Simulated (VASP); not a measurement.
# LiMg12 in VASP: further runs

The runs below take LiMg12 through single point, with PBE.

Everything below comes from runs of VASP 6.6.1. Logs are shortened: lines on timing, memory, paths and dates and some standing lists are left out, and cuts for length are marked.

### Step 1. The cell of the first run

The cell holds a slab with vacuum, 13 atoms: a = 6.420 Å, b = 6.420 Å, c = 18.213 Å, α = 90.00°, β = 90.00°, γ = 60.00°.

### Step 2. Single point, PBE

Input file INCAR:

```
SYSTEM = LiMg12
PREC     = Accurate       ! precision mode
ENCUT    = 520            ! plane-wave cutoff, eV
EDIFF    = 1E-6           ! SCF threshold, eV
ISMEAR   = 0              ! smearing method
SIGMA    = 0.15           ! smearing width, eV
LREAL    = .FALSE.        ! projectors in reciprocal space
LASPH    = .TRUE.         ! aspherical terms in the spheres
NELM     = 80             ! most SCF steps
ALGO     = Normal         ! electronic algorithm
ISIF     = 2              ! what is computed and relaxed
LWAVE    = .FALSE.        ! write WAVECAR
LCHARG   = .FALSE.        ! write CHGCAR
GGA      = PE             ! functional
NBANDS   = 26             ! bands
```

Input file KPOINTS:

```
Automatic mesh
0
G
  3 3 1
  0 0 0
```

Input file POSCAR:

```
LiMg12
1.0
    6.4200000000      0.0000000000      0.0000000000
    3.2100000000      5.5598830000      0.0000000000
    0.0000000000      0.0000000000     18.2130400000
Mg Li
12 1
Direct
    0.0000000000      0.0000000000      0.0549057159
    0.5000000000      0.0000000000      0.0549057159
   -0.0000000450      0.5000000899      0.0549057159
    0.4999999550      0.5000000899      0.0549057159
   -0.1682318146      0.3360455607      0.1939167761
    0.3299224351      0.3357158775      0.1960257047
   -0.1683158218      0.8341506467      0.1964753276
    0.3334282745      0.8394369090      0.1947083518
    0.0054533641     -0.0003001862      0.3313841621
    0.5007951999      0.0082298494      0.3399336410
   -0.0053843387      0.5015758425      0.3433633814
    0.4912461654      0.5141942735      0.3300154175
    0.7090135113      0.2313284290      0.4576643987
```

Potentials or basis: VASP PAW PBE potentials, release 64 (Mg, Li_sv).

Command:

```sh
cat potpaw_PBE.64/Mg/POTCAR potpaw_PBE.64/Li_sv/POTCAR > POTCAR
mpirun -np 1 vasp_std > vasp.out
```

OUTCAR:

```text
SYSTEM = LiMg12
   PREC = Accurate
   ENCUT = 520
   EDIFF = 1E-6
   ISMEAR = 0
   LREAL = .FALSE.
   LASPH = .TRUE.
   NELM = 80
   ISIF = 2
   GGA = PE

 ion  position               nearest neighbor table
   1  0.000  0.000  0.055-   5 3.15   8 3.15   7 3.18   4 3.21   3 3.21   2 3.21   2 3.21   3 3.21
                             4 3.21
   2  0.500  0.000  0.055-   8 3.13   7 3.17   6 3.18   3 3.21   4 3.21   1 3.21   1 3.21   4 3.21
                             3 3.21
   3  1.000  0.500  0.055-   5 3.13   6 3.16   7 3.18   2 3.21   1 3.21   4 3.21   4 3.21   1 3.21
                             2 3.21
   4  0.500  0.500  0.055-   5 3.13   8 3.17   6 3.17   1 3.21   2 3.21   3 3.21   3 3.21   2 3.21
                             1 3.21
   5  0.832  0.336  0.194-  12 3.12   9 3.13   4 3.13   3 3.13   1 3.15   6 3.20   7 3.20   8 3.20
                             8 3.22   7 3.22   6 3.22  11 3.28
   6  0.330  0.336  0.196-  12 3.09   3 3.16   4 3.17   8 3.18   2 3.18  10 3.19   5 3.20   7 3.20
                             7 3.22   5 3.22   8 3.25  11 3.27
   7  0.832  0.834  0.196-   9 3.10   2 3.17   3 3.18   1 3.18   8 3.18  10 3.20   5 3.20   6 3.20
                             6 3.22   5 3.22   8 3.24  11 3.25
   8  0.333  0.839  0.195-  12 3.06   9 3.09   2 3.13   1 3.15   4 3.17   6 3.18   7 3.18   5 3.20
                             5 3.22   7 3.24  10 3.24   6 3.25
   9  0.005  1.000  0.331-  13 2.88   8 3.09   7 3.10  12 3.12   5 3.13  11 3.20  10 3.21  10 3.22
                            11 3.24  12 3.30
  10  0.501  0.008  0.340-   6 3.19   7 3.20  12 3.21  11 3.21   9 3.21  11 3.21   9 3.22  12 3.22
                             8 3.24
  11  0.995  0.502  0.343-   9 3.20  12 3.20  10 3.21  10 3.21  12 3.24   9 3.24   7 3.25   6 3.27
                             5 3.28
  12  0.491  0.514  0.330-  13 2.85   8 3.06   6 3.09   9 3.12   5 3.12  11 3.20  10 3.21  10 3.22
                            11 3.24   9 3.30
  13  0.709  0.231  0.458-  12 2.85   9 2.88

  LATTYP: Found a hexagonal cell.
 ALAT       =     6.4199999201
 C/A-ratio  =     2.8369221537

  Lattice vectors:

 A1 = (  -3.2100000000,  -5.5598830000,   0.0000000000)
 A2 = (   6.4200000000,   0.0000000000,   0.0000000000)
 A3 = (   0.0000000000,   0.0000000000,  18.2130400000)

Analysis of symmetry for initial positions (statically):
=====================================================================
 Subroutine PRICEL returns:
 Original cell was already a primitive cell.

 Routine SETGRP: Setting up the symmetry group for a
 hexagonal supercell.

 Subroutine GETGRP returns: Found  1 space group operations
 (whereof  1 operations were pure point group operations)
 out of a pool of 24 trial point group operations.

The static configuration has the point symmetry C_1 .

Analysis of symmetry for dynamics (positions and initial velocities):
=====================================================================
 Subroutine PRICEL returns:
 Original cell was already a primitive cell.

 Routine SETGRP: Setting up the symmetry group for a
 hexagonal supercell.

 Subroutine GETGRP returns: Found  1 space group operations
 (whereof  1 operations were pure point group operations)
 out of a pool of 24 trial point group operations.

The dynamic configuration has the point symmetry C_1 .

 Subroutine INISYM returns: Found  1 space group operations
 (whereof  1 operations are pure point group operations),
 and found     1 'primitive' translations

----------------------------------------------------------------------------------------

                                     Primitive cell

  volume of cell :     650.1044

  direct lattice vectors                    reciprocal lattice vectors
     6.420000000  0.000000000  0.000000000     0.155763240 -0.089929950  0.000000000
     3.210000000  5.559883000  0.000000000     0.000000000  0.179859900  0.000000000
     0.000000000  0.000000000 18.213040000     0.000000000  0.000000000  0.054905716

  length of vectors
     6.420000000  6.419999920 18.213040000     0.179859898  0.179859900  0.054905716

  position of ions in fractional coordinates (direct lattice)
     0.000000000  0.000000000  0.054905716
     0.500000000  0.000000000  0.054905716
     0.999999955  0.500000090  0.054905716
     0.499999955  0.500000090  0.054905716
[... 32 lines left out ...]
 generate k-points for:    3    3    1

 Generating k-lattice:

  Cartesian coordinates                     Fractional coordinates (reciprocal lattice)
     0.051921080 -0.029976650  0.000000000     0.333333333  0.000000000  0.000000000
     0.000000000  0.059953300  0.000000000     0.000000000  0.333333333  0.000000000
     0.000000000  0.000000000  0.054905716     0.000000000  0.000000000  1.000000000

  Length of vectors
     0.059953299  0.059953300  0.054905716

  Shift w.r.t. Gamma in fractional coordinates (k-lattice)
     0.000000000  0.000000000  0.000000000

 Subroutine IBZKPT returns following result:
 ===========================================

 Found      5 irreducible k-points:

 Following reciprocal coordinates:
            Coordinates               Weight
  0.000000  0.000000  0.000000      1.000000
  0.333333  0.000000  0.000000      2.000000
  0.333333  0.333333  0.000000      2.000000
  0.000000  0.333333  0.000000      2.000000
 -0.333333  0.333333  0.000000      2.000000
   k-points           NKPTS =      5   k-points in BZ     NKDIM =      5   number of bands    NBANDS=     26
   number of dos      NEDOS =    301   number of ions     NIONS =     13
   total plane-waves  NPLWV = 322560
   dimension x,y,z NGX =    48 NGY =   48 NGZ =  140
   dimension x,y,z NGXF=    96 NGYF=   96 NGZF=  280
   ions per type =              12   1
   NGX,Y,Z   is equivalent  to a cutoff of  12.43, 12.43, 12.78 a.u.
   NGXF,Y,Z  is equivalent  to a cutoff of  24.86, 24.86, 25.56 a.u.
 SYSTEM =  LiMg12
   PREC   = accura    normal or accurate (medium, high low for compatibility)
   ISTART =      0    job   : 0-new  1-cont  2-samecut
   ICHARG =      2    charge: 1-file 2-atom 10-const
   ISPIN  =      1    spin polarized calculation?
   LNONCOLLINEAR =      F non collinear calculations
   LSORBIT =      F    spin-orbit coupling
   LASPH  =      T    aspherical Exc in radial PAW
   ENCUT  =  520.0 eV  38.22 Ry    6.18 a.u.  11.94 11.94 33.86*2*pi/ulx,y,z
   NELM   =     80;   NELMIN=  2; NELMDL= -5     # of ELM steps
   EDIFF  = 0.1E-05   stopping-criterion for ELM
   LREAL  =      F    real-space projection
   EDIFFG = 0.1E-04   stopping-criterion for IOM
   NSW    =      0    number of steps for IOM
   IBRION =     -1    ionic relax: 0-MD 1-quasi-New 2-CG
   NFREE  =      0    steps in history (QN), initial steepest desc. (CG)
   ISIF   =      2    stress and relaxation
   ISYM   =      2    0-nonsym 1-usesym 2-fastsym
   POTIM  = 0.5000    time-step for ionic-motion
   TEBEG  =    0.0;   TEEND  =   0.0 temperature during run
   PSTRESS=    0.0 pullay stress
   NELECT =      27.0000    total number of electrons
   NUPDOWN=      -1.0000    fix difference up-down
   EMIN   =  10.00;   EMAX   =-10.00  energy-range for DOS
   EFERMI =   0.00;   METHOD = LEGACY
   ISMEAR =     0;   SIGMA  =   0.15  broadening in eV -4-tet -1-fermi 0-gaus
   EFERMI_NEDOS =   21; number of points for ismear=-14 and -15
   IALGO  =     38    algorithm
   IMIX   =      4    mixing-type and parameters
     AMIX     =   0.40;   BMIX     =  1.00
     AMIX_MAG =   1.60;   BMIX_MAG =  1.00
  volume/ion in A,a.u.               =      50.01       337.47
  Fermi-wavevector in a.u.,A,eV,Ry     =   0.566937  1.071356  4.373156  0.321418
  Thomas-Fermi vector in A             =   1.605541
   LORBIT       =      0    0 simple, 1 ext, 2 COOP (PROOUT), +10 PAW based schemes
   GGA     = PE    functional components
   LHFCALC =     F    Hartree Fock is set to
   AEXX    =    0.0000 exact exchange contribution
   IVDW    =     0    specifies the selected vdW correction
   LEPSILON=     F    determine dielectric tensor
   LRPA    =     F    only Hartree local field effects (RPA)
 non-spin polarized calculation
 Gauss-broadening in eV      SIGMA  =   0.15
  energy-cutoff  :      520.00
  volume of cell :      650.10
 maximum number of plane-waves:     17556
   NGX = 23   NGY = 23   NGZ = 67

 number of electron      27.0000001 magnetization

 Free energy of the ion-electron system (eV)
  ---------------------------------------------------
  ext. energy  EPLUGINS =         0.00000000
  ---------------------------------------------------
  free energy    TOTEN  =       -17.01258269 eV

  energy without entropy =      -16.88733894  energy(sigma->0) =      -16.94996082

 E-fermi :  -0.3436     XC(G=0):  -4.7809

 val. band max:       -0.3743218181   @ k =   0.3333   0.3333   0.0000
 cond. band min:      -0.3318165693   @ k =   0.0000   0.3333   0.0000
 fundamental gap:      0.0425052488
 Fermi energy:        -0.3435599454

 k-point     1 :       0.0000    0.0000    0.0000
  band No.  band energies     occupation
      1     -48.7866      2.00000
      2      -6.8545      2.00000
      3      -5.5967      2.00000
      4      -3.6358      2.00000
      5      -2.1950      2.00000
      6      -2.1633      2.00000
[... 129 lines left out ...]
     24       2.7451      0.00000
     25       2.8854      0.00000
 [bands above 25 left out]

------------------------ aborting loop because EDIFF is reached ----------------------------------------

  FORCE on cell =-STRESS in cart. coord.  units (eV):
  Direction    XX          YY          ZZ          XY          YZ          ZX
  --------------------------------------------------------------------------------------
  -------------------------------------------------------------------------------------
  Total       -2.6626534     -2.4201032     -0.1851202     -0.2293608     -0.1797554     -0.0354847
  in kB       -6.5620888     -5.9643257     -0.4562273     -0.5652580     -0.4430059     -0.0874519
  external PRESSURE =      -4.3275473 kB  Pullay stress =       0.0000000 kB

 VOLUME and BASIS-vectors are now :
 -----------------------------------------------------------------------------
  energy-cutoff  :      520.00
  volume of cell :      650.10
      direct lattice vectors                 reciprocal lattice vectors
     6.420000000  0.000000000  0.000000000     0.155763240 -0.089929950  0.000000000
     3.210000000  5.559883000  0.000000000     0.000000000  0.179859900  0.000000000
     0.000000000  0.000000000 18.213040000     0.000000000  0.000000000  0.054905716

 POSITION                                       TOTAL-FORCE (eV/Angst)
 -----------------------------------------------------------------------------------
      0.00000      0.00000      1.00000        -0.014563     -0.015386      0.005492
      3.21000      0.00000      1.00000         0.022509      0.014857      0.010723
      8.02500      2.77994      1.00000         0.015165      0.018615      0.003550
      4.81500      2.77994      1.00000        -0.023777      0.010778      0.004204
      6.41866      1.86837      3.53181         0.001324     -0.000518     -0.000317
      3.19575      1.86654      3.57022         0.000910     -0.000233      0.000220
      8.01704      4.63778      3.57841         0.001050     -0.001103     -0.001020
      4.83520      4.66717      3.54623         0.001629     -0.001332      0.000748
      3.24405      5.55821      6.03551         0.003081     -0.001895     -0.008158
      3.24152      0.04576      6.19123         0.002038     -0.001278     -0.007359
      7.99549      2.78870      6.25369         0.001348     -0.001490     -0.003546
      4.80436      2.85886      6.01058         0.002671     -0.001243     -0.004098
      5.29443      1.28616      8.33546        -0.013385     -0.019771     -0.000439
 -----------------------------------------------------------------------------------
    total drift:                               -0.000921     -0.000943     -0.000123

  FREE ENERGIE OF THE ION-ELECTRON SYSTEM (eV)
  ---------------------------------------------------
  free  energy   TOTEN  =       -17.0125826949 eV

  energy  without entropy=      -16.8873389378  energy(sigma->0) =      -16.94996082
```

It took 7.2 min on 1 thread of Intel Xeon 8259CL, shared host; peak memory 0.64 GiB.

Results:

```
Free energy            : -17.0126 eV
Largest force          : 0.029 eV/Å
Band gap on the k mesh : zero (an odd number of electrons rules out a gap without spin polarisation)
```

Forces in eV/Å, atoms in the order of the input:
```
Mg  -0.015 -0.015  0.005
Mg   0.023  0.015  0.011
Mg   0.015  0.019  0.004
Mg  -0.024  0.011  0.004
Mg   0.001 -0.001  0.000
Mg   0.001  0.000  0.000
Mg   0.001 -0.001 -0.001
Mg   0.002 -0.001  0.001
Mg   0.003 -0.002 -0.008
Mg   0.002 -0.001 -0.007
Mg   0.001 -0.001 -0.004
Mg   0.003 -0.001 -0.004
Li  -0.013 -0.020  0.000
```

Caveat: the k points lie up to 0.38 Å⁻¹ apart, too coarse for converged energies and pressures of a metal; the cutoff is under 1.25 times the usual one of these potentials, so pressure, stress and relaxed cells hold a basis-set (Pulay) error; there is no dipole correction, which matters where the two faces differ.

### Step 3. Single point, PBE

Input file INCAR:

```
SYSTEM = LiMg12
ALGO = Normal
EDIFF = 1E-7
ENCUT = 520
GGA = PE
ISIF = 2
ISMEAR = 0
LASPH = .TRUE.
LCHARG = .FALSE.
LREAL = .FALSE.
LWAVE = .FALSE.
NBANDS = 26
NELM = 60
PREC = Accurate
SIGMA = 0.15
```

Input file KPOINTS:

```
k-points
0
G
  3 3 1
  0 0 0
```

Input file POSCAR:

```
LiMg12
1.0
    6.4200000000      0.0000000000      0.0000000000
    3.2100000000      5.5598830000      0.0000000000
    0.0000000000      0.0000000000     18.2130400000
Mg Li
12 1
Direct
    0.0000000000      0.0000000000      0.0549057159
    0.5000000000      0.0000000000      0.0549057159
   -0.0000000450      0.5000000899      0.0549057159
    0.4999999550      0.5000000899      0.0549057159
   -0.1701504513      0.3356703729      0.1933509727
    0.3282216320      0.3344536207      0.1962002499
   -0.1705968795      0.8340236656      0.1967266859
    0.3318797392      0.8394289952      0.1947418992
    0.0015967670     -0.0016735964      0.3314562533
    0.4988895336      0.0083888456      0.3430359786
   -0.0085474388      0.5011493947      0.3406045339
    0.4864690020      0.5126093481      0.3296947132
    0.7598123336      0.2890497876      0.4580409421
```

Potentials or basis: VASP PAW PBE potentials, release 64 (Mg, Li_sv).

Command:

```sh
cat potpaw_PBE.64/Mg/POTCAR potpaw_PBE.64/Li_sv/POTCAR > POTCAR
mpirun -np 1 vasp_std > vasp.out
```

Wall time 8 min (1 thread of Intel Xeon 8259CL, shared host); peak memory 0.68 GiB.

Results (log left out):

* Free energy: -17.0083 eV
* Largest force: 0.042 eV/Å
* Band gap on the k mesh: zero (an odd number of electrons rules out a gap without spin polarisation)

Forces on the atoms (eV/Å):
```
Mg  -0.021 -0.026  0.004
Mg   0.018  0.013  0.010
Mg   0.017  0.023  0.009
Mg  -0.039  0.014  0.002
Mg   0.001 -0.001 -0.001
Mg   0.001 -0.001  0.001
Mg   0.000 -0.002 -0.001
Mg   0.001 -0.003  0.001
Mg   0.001 -0.004 -0.008
Mg   0.001 -0.003 -0.006
Mg   0.002 -0.002 -0.007
Mg   0.002 -0.003 -0.003
Li   0.016 -0.006  0.000
```

Levels at points of the mesh, in eV from the Fermi level:
```
           k point  band 10  band 11  band 12  band 13  band 14  band 15  band 16  band 17
(0.00, 0.00, 0.00)    -1.70    -1.26    -0.85    -0.82    -0.77    -0.31    -0.26    -0.19
```

Caveat: the k points lie up to 0.38 Å⁻¹ apart, too coarse for converged energies and pressures of a metal; the cutoff is under 1.25 times the usual one of these potentials, so pressure, stress and relaxed cells hold a basis-set (Pulay) error; there is no dipole correction, which matters where the two faces differ.

[end of part 1 of 2]

The gap in the log of VASP goes by the Fermi energy; the results here count the filled bands.